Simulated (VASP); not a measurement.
# Au in VASP: further runs

The runs below take Au through relaxation of cell and atoms, single point, with PBEsol.

Program: VASP 6.6.1. These are calculated values, not measurements. Logs are shortened: lines on timing, memory, paths and dates and some standing lists are left out, and cuts for length are marked.

## Step 1: The cell of the first run

The structure is trigonal, space group R-3m (No. 166). The conventional cell has a = 4.673 Å, b = 4.673 Å, c = 2.713 Å, α = 90.00°, β = 90.00°, γ = 120.00°. Au (site symmetry -3m) has 14 Au at 2.71 to 3.25 Å within 3.6 Å.

## Step 2: Relaxation of cell and atoms, PBEsol

Contents of INCAR:

```
SYSTEM = Au
ALGO     = Normal         ! electronic algorithm
EDIFF    = 1E-7           ! SCF threshold, eV
EDIFFG   = -0.04          ! ionic threshold
ENCUT    = 500            ! plane-wave cutoff, eV
GGA      = PS             ! functional
GGA_COMPAT= .FALSE.      
IBRION   = 2              ! ionic algorithm
ISIF     = 3              ! what is computed and relaxed
ISMEAR   = 0              ! smearing method
LASPH    = .TRUE.         ! aspherical terms in the spheres
LCHARG   = .FALSE.        ! write CHGCAR
LREAL    = .FALSE.        ! projectors in reciprocal space
LWAVE    = .FALSE.        ! write WAVECAR
NELM     = 120            ! most SCF steps
NELMIN   = 4            
NSW      = 90             ! ionic steps
PREC     = Accurate       ! precision mode
SIGMA    = 0.1            ! smearing width, eV
```

Contents of KPOINTS:

```
k-points
0
G
  9 9 9
  0 0 0
```

Contents of POSCAR:

```
Au
1.0
    2.3365242906      1.3489929282      0.9044875341
   -2.3365242906      1.3489929282      0.9044875341
    0.0000000000     -2.6979858563      0.9044875341
Au
1
Direct
    0.5000000000      0.5000000000      0.5000000000
```

Potentials or basis: VASP PAW PBE potentials, release 64 (Au).

The run is started by

```bash
cat potpaw_PBE.64/Au/POTCAR > POTCAR
mpirun -np 1 vasp_std > vasp.out
```

OUTCAR:

```text
SYSTEM = Au
   EDIFF = 1E-7
   EDIFFG = -0.04
   ENCUT = 500
   GGA = PS
   IBRION = 2
   ISIF = 3
   ISMEAR = 0
   LASPH = .TRUE.
   LREAL = .FALSE.
   NELM = 120
   NELMIN = 4
   NSW = 90
   PREC = Accurate

 ion  position               nearest neighbor table
   1  0.500  0.500  0.500-

  LATTYP: Found a trigonal (rhomboedric) cell.
 ALAT       =     2.8455624014
 COS(alpha) =    -0.3484485127

  Lattice vectors:

 A1 = (   2.3365242906,   1.3489929282,   0.9044875341)
 A2 = (  -2.3365242906,   1.3489929282,   0.9044875341)
 A3 = (   0.0000000000,  -2.6979858563,   0.9044875341)

Analysis of symmetry for initial positions (statically):
=====================================================================
 Subroutine PRICEL returns:
 Original cell was already a primitive cell.

 Routine SETGRP: Setting up the symmetry group for a
 trigonal (rhombohedral) supercell.

 Subroutine GETGRP returns: Found 12 space group operations
 (whereof 12 operations were pure point group operations)
 out of a pool of 12 trial point group operations.

The static configuration has the point symmetry D_3d.

Analysis of symmetry for dynamics (positions and initial velocities):
=====================================================================
 Subroutine PRICEL returns:
 Original cell was already a primitive cell.

 Routine SETGRP: Setting up the symmetry group for a
 trigonal (rhombohedral) supercell.

 Subroutine GETGRP returns: Found 12 space group operations
 (whereof 12 operations were pure point group operations)
 out of a pool of 12 trial point group operations.

The dynamic configuration has the point symmetry D_3d.

 Subroutine INISYM returns: Found 12 space group operations
 (whereof 12 operations are pure point group operations),
 and found     1 'primitive' translations

----------------------------------------------------------------------------------------

                                     Primitive cell

  volume of cell :      17.1054

  direct lattice vectors                    reciprocal lattice vectors
     2.336524291  1.348992928  0.904487534     0.213993067  0.123548955  0.368532811
    -2.336524291  1.348992928  0.904487534    -0.213993067  0.123548955  0.368532811
     0.000000000 -2.697985856  0.904487534     0.000000000 -0.247097910  0.368532811

  length of vectors
     2.845562401  2.845562401  2.845562401     0.443704643  0.443704643  0.443704643

[... 95 lines left out ...]
   IALGO  =     38    algorithm
   IMIX   =      4    mixing-type and parameters
     AMIX     =   0.40;   BMIX     =  1.00
     AMIX_MAG =   1.60;   BMIX_MAG =  1.00
  volume/ion in A,a.u.               =      17.11       115.43
  Fermi-wavevector in a.u.,A,eV,Ry     =   1.413062  2.670299 27.167343  1.996743
  Thomas-Fermi vector in A             =   2.534746
   LORBIT       =      0    0 simple, 1 ext, 2 COOP (PROOUT), +10 PAW based schemes
   GGA     = PS    functional components
   LHFCALC =     F    Hartree Fock is set to
   AEXX    =    0.0000 exact exchange contribution
   IVDW    =     0    specifies the selected vdW correction
   LEPSILON=     F    determine dielectric tensor
   LRPA    =     F    only Hartree local field effects (RPA)
 conjugate gradient relaxation of ions
 non-spin polarized calculation
 Gauss-broadening in eV      SIGMA  =   0.10
  energy-cutoff  :      500.00
  volume of cell :       17.11
 maximum number of plane-waves:       445
 NGX is ok and might be reduce to    24

--------------------------------------- Ionic step        1  -------------------------------------------

 number of electron      10.9999998 magnetization

 Free energy of the ion-electron system (eV)
  ---------------------------------------------------
  ext. energy  EPLUGINS =         0.00000000
  ---------------------------------------------------
  free energy    TOTEN  =        -3.88089005 eV

  energy without entropy =       -3.87776129  energy(sigma->0) =       -3.87932567

------------------------ aborting loop because EDIFF is reached ----------------------------------------

  FORCE on cell =-STRESS in cart. coord.  units (eV):
  Direction    XX          YY          ZZ          XY          YZ          ZX
  --------------------------------------------------------------------------------------
  -------------------------------------------------------------------------------------
  Total       -0.2619550     -0.2619550      0.7571850     -0.0000000      0.0000000     -0.0000000
  in kB      -24.5359803    -24.5359803     70.9216386     -0.0000000      0.0000000     -0.0000000
  external PRESSURE =       7.2832260 kB  Pullay stress =       0.0000000 kB
[... 127 lines left out ...]
--------------------------------------- Ionic step        5  -------------------------------------------

 number of electron      11.0000001 magnetization

 Free energy of the ion-electron system (eV)
  ---------------------------------------------------
  ext. energy  EPLUGINS =         0.00000000
  ---------------------------------------------------
  free energy    TOTEN  =        -3.89566420 eV

  energy without entropy =       -3.89053962  energy(sigma->0) =       -3.89310191

 E-fermi :   9.0739     XC(G=0): -12.8648

 val. band max:        9.0643729208   @ k =  -0.3333   0.4444   0.1111
 cond. band min:       9.0790230863   @ k =  -0.2222  -0.3333   0.1111
 fundamental gap:      0.0146501655
 Fermi energy:         9.0738872664

 k-point     1 :       0.0000    0.0000    0.0000
  band No.  band energies     occupation
      1      -0.6501      2.00000
      2       4.3820      2.00000
      3       4.4117      2.00000
      4       4.4117      2.00000
      5       6.3417      2.00000
      6       6.3417      2.00000
      7      25.6950      0.00000
      8      25.7348      0.00000
      9      25.7348      0.00000
[... 265 lines left out ...]
 k-point    24 :       0.4444    0.4444    0.0000
  band No.  band energies     occupation
      1       2.2576      2.00000
      2       3.3873      2.00000
      3       6.0209      2.00000
      4       6.1670      2.00000
      5       7.1520      2.00000
      6      10.0771      0.00000
      7      12.6823      0.00000
      8      20.8794      0.00000
      9      22.5272      0.00000

 [... further k-points ...]

------------------------ aborting loop because EDIFF is reached ----------------------------------------

  FORCE on cell =-STRESS in cart. coord.  units (eV):
  Direction    XX          YY          ZZ          XY          YZ          ZX
  --------------------------------------------------------------------------------------
  -------------------------------------------------------------------------------------
  Total       -0.0012537     -0.0012537      0.0228999     -0.0000000      0.0000000     -0.0000000
  in kB       -0.1174861     -0.1174861      2.1459565     -0.0000000      0.0000000     -0.0000000
  external PRESSURE =       0.6369948 kB  Pullay stress =       0.0000000 kB
[... 16 lines left out ...]
  FREE ENERGIE OF THE ION-ELECTRON SYSTEM (eV)
  ---------------------------------------------------
  free  energy   TOTEN  =        -3.8956641960 eV

  energy  without entropy=       -3.8905396193  energy(sigma->0) =       -3.89310191

 reached required accuracy - stopping structural energy minimisation
```

OSZICAR:

```text
N       E                     dE             d eps       ncg     rms          rms(c)
DAV:   1     0.384914339837E+02    0.38491E+02   -0.57764E+03  1610   0.108E+03
DAV:   2    -0.388029603782E+01   -0.42372E+02   -0.40553E+02  1595   0.192E+02
[... 37 lines left out ...]
DAV:   1    -0.392011669771E+01   -0.26196E-01   -0.56213E-01  1558   0.820E+00    0.936E-01
DAV:   2    -0.389691180808E+01    0.23205E-01   -0.78676E-02  1553   0.272E+00    0.402E-01
DAV:   3    -0.389572011170E+01    0.11917E-02   -0.46272E-03  1616   0.622E-01    0.287E-01
DAV:   4    -0.389566254130E+01    0.57570E-04   -0.27761E-04  1615   0.152E-01    0.273E-02
DAV:   5    -0.389566467753E+01   -0.21362E-05   -0.15898E-05  1675   0.339E-02    0.582E-03
DAV:   6    -0.389566422003E+01    0.45750E-06   -0.15461E-06  1612   0.124E-02    0.157E-03
DAV:   7    -0.389566419599E+01    0.24032E-07   -0.19227E-08   769   0.156E-03
   5 F= -.38956642E+01 E0= -.38931019E+01  d E =-.103234E-02
```

It took 27 s on 1 thread of Intel Xeon 8481C, shared host; peak memory 0.15 GiB.

Results:

```yaml
Free_energy: -3.8957 eV
Relaxed_volume: 17.10 Å³/atom
Relaxed_cell: a = 2.812 Å, b = 2.812 Å, c = 2.812 Å, α = 109.51°, β = 109.51°, γ = 109.51°
Space_group_after_relaxing_to_0.1_Å: Im-3m (No. 229)
Energy_gained_by_relaxing: 14.8 meV/atom
Ionic_steps: 5
Pressure_after_relaxing: 0.1 GPa
Band_gap_on_the_k_mesh: zero (an odd number of electrons rules out a gap without spin polarisation)
```

The path:
| step | energy change (eV) | largest force (eV/Å) | pressure (GPa) | volume (Å³) |
| --- | --- | --- | --- | --- |
| 1 | 0.0000 | 0.0000 | 0.73 | 17.11 |
| 2 | -0.0137 | 0.0000 | -1.70 | 17.28 |
| 3 | -0.0137 | 0.0000 | -1.64 | 17.28 |
| 4 | -0.0130 | 0.0000 | 2.41 | 16.87 |
| 5 | -0.0148 | 0.0000 | 0.06 | 17.10 |

Final structure:
```
Au
1.0
     2.29694    1.32614    0.93547
    -2.29694    1.32614    0.93547
     0.00000   -2.65228    0.93547
Au
1
Direct
  0.50000 0.50000 0.50000
```

Levels at points of the mesh, in eV from the Fermi level:
```
           k point  band 1  band 2  band 3  band 4  band 5  band 6  band 7  band 8  band 9
(0.00, 0.00, 0.00)   -9.72   -4.69   -4.66   -4.66   -2.73   -2.73   16.62   16.66   16.66
```

Caveat: the PAW data sets were made with another functional, which shifts forces and pressure a little; spin-orbit coupling is left out, which moves the levels of the heavy elements.

## Step 3: Single point, PBEsol

This run uses another cell than the first one, of 17.16 Å³/atom.

Contents of INCAR:

```
SYSTEM = Au
PREC = Accurate
ENCUT = 500
EDIFF = 1E-6
ISMEAR = 0
SIGMA = 0.1
LREAL = .False.
LASPH = .True.
NELM = 120
ALGO = Normal
ISIF = 2
LWAVE = .False.
LCHARG = .True.
GGA = PS
LELF = .True.
LVHAR = .True.
NBANDS = 12
GGA_COMPAT = .False.
```

Contents of KPOINTS:

```
regular mesh
0
Gamma
  9 9 9
  0 0 0
```

Contents of POSCAR:

```
Au
1.0
    2.2980388518      1.3267733497      0.9379696781
   -2.2980388518      1.3267733497      0.9379696781
    0.0000000000     -2.6535466993      0.9379696782
Au
1
Direct
    0.5000000000      0.5000000000      0.5000000000
```

Potentials or basis: VASP PAW PBE potentials, release 64 (Au).

The run is started by

```bash
cat potpaw_PBE.64/Au/POTCAR > POTCAR
mpirun -np 1 vasp_std > vasp.out
```

Run time: 17 s. Hardware: 1 thread of Intel Xeon (Emerald Rapids), shared host; peak memory 0.15 GiB.

It converged, with:

```
Free energy            : -3.8956 eV
Pressure               : -0.6 GPa
Band gap on the k mesh : zero (an odd number of electrons rules out a gap without spin polarisation)
```

Levels at points of the mesh, in eV from the Fermi level:
```
           k point  band 4  band 5  band 6  band 7  band 8  band 9
(0.00, 0.00, 0.00)   -4.65   -2.72   -2.72   16.64   16.65   16.65
```

Caveat: the PAW data sets were made with another functional, which shifts forces and pressure a little; spin-orbit coupling is left out, which moves the levels of the heavy elements.

The gap in the log of VASP goes by the Fermi energy; the results here count the filled bands.